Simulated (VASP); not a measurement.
Input of a VASP 6.6.1 run:

POSCAR

```
TlCl
1.0
    3.7936346945      0.0000000000      0.0000000000
    0.0000000000      3.7936346945      0.0000000000
    0.0000000000      0.0000000000      3.7936346945
Tl Cl
1 1
Direct
    0.0000000000      0.0000000000      0.0000000000
    0.5000000000      0.5000000000      0.5000000000
```

INCAR.step1

```
PREC     = Accurate       # precision mode
ENCUT    = 550            # plane-wave cutoff, eV
ISMEAR   = 0              # smearing method
SIGMA    = 0.01           # smearing width, eV
LREAL    = F              # projectors in reciprocal space
LASPH    = T              # aspherical terms in the spheres
NELM     = 120            # most SCF steps
NBANDS   = 17             # bands
GGA      = PE             # functional
ALGO     = Normal         # electronic algorithm
EDIFF    = 1E-5           # SCF threshold, eV
LWAVE    = T              # write WAVECAR
LCHARG   = F              # write CHGCAR
GGA_COMPAT= F
```

File INCAR.step2:

```
PREC     = Accurate       # precision mode
ENCUT    = 550            # plane-wave cutoff, eV
EDIFF    = 1E-6           # SCF threshold, eV
ISMEAR   = 0              # smearing method
SIGMA    = 0.01           # smearing width, eV
LREAL    = F              # projectors in reciprocal space
LASPH    = T              # aspherical terms in the spheres
NELM     = 120            # most SCF steps
ALGO     = Normal         # electronic algorithm
ISIF     = 2              # what is computed and relaxed
LWAVE    = F              # write WAVECAR
LCHARG   = F              # write CHGCAR
METAGGA  = R2SCAN         # meta-GGA
LMIXTAU  = T            
NBANDS   = 17             # bands
ISTART   = 1            
GGA_COMPAT= F
```

File KPOINTS:

```
regular mesh
0
Gamma
  4 4 4
```

Potentials or basis: VASP PAW PBE potentials, release 64 (Tl_d, Cl).

Command:

```bash
$ cat potpaw_PBE.64/Tl_d/POTCAR potpaw_PBE.64/Cl/POTCAR > POTCAR
$ cp INCAR.step1 INCAR
$ mpirun -np 1 vasp_std > vasp.out
$ cp INCAR.step2 INCAR
$ mpirun -np 1 vasp_std > vasp.out
```

Question: Predict the pressure.

Answer: 1.1 GPa.

Question: Predict the band gap on the k mesh.

Answer: 2.42 eV, direct.

Caveat: the PAW data sets were made with another functional, which shifts forces and pressure a little; spin-orbit coupling is left out, which moves the levels of the heavy elements. r2SCAN opens gaps a little over a GGA but as a rule still falls short of measured ones.

Timing: the r2SCAN single point behind this (2 atoms in its input) took 19 s on one MPI rank of Intel Xeon 6975P-C (Granite Rapids). The host was shared with other jobs.
